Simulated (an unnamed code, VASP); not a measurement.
# One calculation of Si2W, two programs

INCAR

```
SYSTEM = Si2W
PREC = Accurate ; ENCUT = 600
EDIFF = 1E-6 ; ISMEAR = -1
SIGMA = 0.05 ; LREAL = .FALSE.
LASPH = .TRUE. ; NELM = 60
ALGO = Normal ; ISIF = 3
LWAVE = .FALSE. ; LCHARG = .FALSE.
GGA = PS ; IVDW = 13
IBRION = 2 ; NSW = 60
EDIFFG = -0.01
```

File KPOINTS:

```
Automatic mesh
0
G
  7 7 4
  0 0 0
```

File POSCAR:

```
Si2W
1.0
    4.6168523821      0.0000000000      0.0000000000
   -2.3084261911      3.9983114484      0.0000000000
    0.0000000000      0.0000000000      6.6532220000
W Si
3 6
Direct
    0.5000000000      0.0000000000      0.5000000000
    0.5000000000      0.5000000000      0.8333333333
    0.0000000000      0.5000000000      0.1666666667
    0.3272520000      0.1636260000      0.1666666667
    0.8363740000      0.1636260000      0.8333333333
    0.1636260000      0.3272520000      0.5000000000
    0.6727480000      0.8363740000      0.1666666667
    0.1636260000      0.8363740000      0.8333333333
    0.8363740000      0.6727480000      0.5000000000
```

Contents of input.yaml:

```yaml
crystal:
  lattice:
    - [4.6168523821, 0.0, 0.0]
    - [-2.3084261911, 3.9983114484, 0.0]
    - [0.0, 0.0, 6.653222]
  atoms:
    - { symbol: W, position: [0.5, 0.0, 0.5] }
    - { symbol: W, position: [0.5, 0.5, 0.8333333333] }
    - { symbol: W, position: [0.0, 0.5, 0.1666666667] }
    - { symbol: Si, position: [0.327252, 0.163626, 0.1666666667] }
    - { symbol: Si, position: [0.836374, 0.163626, 0.8333333333] }
    - { symbol: Si, position: [0.163626, 0.327252, 0.5] }
    - { symbol: Si, position: [0.672748, 0.836374, 0.1666666667] }
    - { symbol: Si, position: [0.163626, 0.836374, 0.8333333333] }
    - { symbol: Si, position: [0.836374, 0.672748, 0.5] }
hamiltonian:
  xc: pbesol
  pseudopotentials: { kind: paw }
  dispersion: d4
kpoints:
  mp_grid: { grid: [7, 7, 4] }
scf:
  occupations: { method: fermi_dirac, width: 0.05 }
output:
  forces: true
  stress: true
  eigenvalues: true
relax:
  f_tol: 0.01
  max_steps: 40
  cell: { stress_tol: 0.05 }
```

Alike in both runs: task relaxation of cell and atoms; functional PBEsol; dispersion D4; k mesh 7 × 7 × 4; occupations fermi-dirac, width 0.05 eV; no spin polarisation.

|  | VASP | unnamed code |
| --- | --- | --- |
| version | VASP 6.6.1 | unnamed code |
| potentials or method | VASP PAW PBE potentials, release 64 (W_sv, Si) | unnamed-code PAW |
| plane-wave cutoff (eV) | 600 | 420 |
| valence electrons in the cell | 66 | 66 |

|  | VASP | unnamed code | unnamed code less VASP |
| --- | --- | --- | --- |
| gap on the k mesh at the Fermi level, each at its own relaxed structure (eV) | 0.23 | 0.23 | 0.000 |
| relaxed volume (Å³/atom) | 13.12 | 13.10 | -0.020 |
| relaxed length of the cell vector where the two differ most in proportion (Å) | 6.576 | 6.572 | -0.0036 |

VASP's potentials were made for PBE, not for PBEsol.

Spin-orbit coupling is off throughout. Noted on the unnamed code's run: odd divisions of the mesh miss points on the zone boundary, where band edges often lie, so the gap on the mesh can be too wide; the plane-wave basis is chosen anew once the cell has moved, so the energies of steps on either side of that aren't comparable.

Run times:

- unnamed code: 20 s of wall time on 4 threads of an Arm Neoverse V1, started by `dft run input.yaml --threads 4 --pin off --max-ram 11264MiB --backend cpu --events-out ev --progress --plain --runs-dir out`.

Each time is that of a single run on a host shared with other jobs, which can slow it. The unnamed code's time covers its whole relaxation, of 5 steps. The unnamed code was a development build.
